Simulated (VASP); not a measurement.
Runs of VASP 6.6.1 on GaSb. The structure is that of space group P6_3/mmc (No. 194), or close to it. The cells are those of the table. 

```csv
task,level,cell,cutoff (eV),gap on the mesh (eV),pressure (GPa),relaxed volume (Å³/atom)
relaxation of cell and atoms,PBEsol,"relaxed from a = 4.479, b = 4.479, c = 5.599 Å, angles 90.0, 90.0, 120.0°, 4 atoms",600,none,0.0,27.85
single point,r2SCAN+rVV10,"a = 4.666, b = 4.666, c = 5.887 Å, angles 90.0, 90.0, 120.0°, 4 atoms",520,none,(a),-
single point,PBEsol,"a = 4.689, b = 4.689, c = 5.836 Å, angles 90.0, 90.0, 120.0°, 4 atoms",520,none,0.1,-
relaxation of cell and atoms,r2SCAN+rVV10,"relaxed from a = 4.689, b = 4.689, c = 5.836 Å, angles 90.0, 90.0, 120.0°, 4 atoms",600,none,0.0,27.83
```

Alike in all rows: potentials or basis VASP PAW PBE potentials, release 64 (Ga_d, Sb); no spin polarisation; k mesh 6 × 6 × 4; smearing fermi-dirac 0.03 eV.

**Question.** Estimate the missing entries.

**Answer.** (a) 0.2.

Caveats: the PAW data sets were made with another functional, which shifts forces and pressure a little; spin-orbit coupling is left out, which moves the levels of the heavy elements.

A k mesh can miss the band edges, and the runs leave out spin-orbit coupling on Ga, Sb.

A gap of «none» marks levels without a gap at the run's occupations.

Time and hardware: 4 timed runs behind this (inputs of 4 atoms) took 72 s to 26 min of wall time each, on one MPI rank of Intel Xeon Platinum 8259CL (Skylake/Cascade Lake). For example: PBEsol single point, 72 s; PBEsol cell relaxation, 3.1 min. Launch command: `mpirun -np 1 vasp_std > vasp.out`. This isn't a like-for-like benchmark. The hosts were shared with other jobs, which can slow a run.
